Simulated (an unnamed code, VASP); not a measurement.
# CdH2O2 in VASP and in the unnamed code

INCAR

```
SYSTEM = CdH2O2
  PREC = Accurate
  ENCUT = 700
  EDIFF = 1E-6
  ISMEAR = 0
  SIGMA = 0.05
  LREAL = .FALSE.
  LASPH = .TRUE.
  NELM = 120
  ALGO = Normal
  ISIF = 2
  LWAVE = .FALSE.
  LCHARG = .FALSE.
  GGA = PS
  NBANDS = 25
  GGA_COMPAT = .FALSE.
```

Contents of KPOINTS:

```
Automatic mesh
0
G
  9 9 6
  0 0 0
```

File POSCAR:

```
CdH2O2
1.0
    3.4100601858      0.0000000000      0.0000000000
   -1.7050300929      2.9531987493      0.0000000000
    0.0000000000      0.0000000000      4.5733346006
Cd H O
1 2 2
Direct
    0.0000000000      0.0000000000      0.0000000000
    0.6666666667      0.3333333333      0.5509607200
    0.3333333333      0.6666666667      0.4490392800
    0.6666666667      0.3333333333      0.7593720000
    0.3333333333      0.6666666667      0.2406280000
```

Input for the unnamed code:

```yaml
crystal:
  lattice:
    - [3.4100601858, 0.0, 0.0]
    - [-1.7050300929, 2.9531987493, 0.0]
    - [0.0, 0.0, 4.5733346006]
  atoms:
    - { symbol: Cd, position: [0.0, 0.0, 0.0] }
    - { symbol: H, position: [0.6666666667, 0.3333333333, 0.55096072] }
    - { symbol: H, position: [0.3333333333, 0.6666666667, 0.44903928] }
    - { symbol: O, position: [0.6666666667, 0.3333333333, 0.759372] }
    - { symbol: O, position: [0.3333333333, 0.6666666667, 0.240628] }
basis:
  ecutwfc: 420
kpoints:
  mp_grid: { grid: [9, 9, 6] }
hamiltonian:
  xc: pbesol
scf:
  occupations: { method: gaussian, width: 0.05 }
output:
  forces: true
  stress: true
  eigenvalues: true
```

Change from the starting cell: strain -0.030 along x and y, -0.015 along z, atoms carried along.

Alike in both runs: task single point; functional PBEsol; k mesh 9 × 9 × 6; occupations gaussian, width 0.05 eV; no spin polarisation.

```csv
,VASP,unnamed code
version,VASP 6.6.1,unnamed code
potentials or method,"VASP PAW PBE potentials, release 64 (Cd_sv_GW, H, O)","scalar-relativistic, plane waves, PAW"
plane-wave cutoff (eV),700,420
valence electrons in the cell,34,34
```

|  | VASP | unnamed code | unnamed code less VASP |
| --- | --- | --- | --- |
| gap on the k mesh at the Fermi level (eV) | 1.81 | 1.82 | +0.002 |
| least direct gap on the mesh (eV) | 2.14 | 2.14 | +0.001 |
| pressure (GPa) | 8.8 | 8.7 | -0.08 |
| traceless stress, the component that is largest in VASP (GPa) | 3.65 | 2.90 | -0.759 |
| rms of the force components (eV/Å) | 0.615 | 0.535 | -0.0800 |

VASP's potentials were made for PBE, not for PBEsol. Atom by atom the forces differ by 0.080 eV/Å (rms over components).
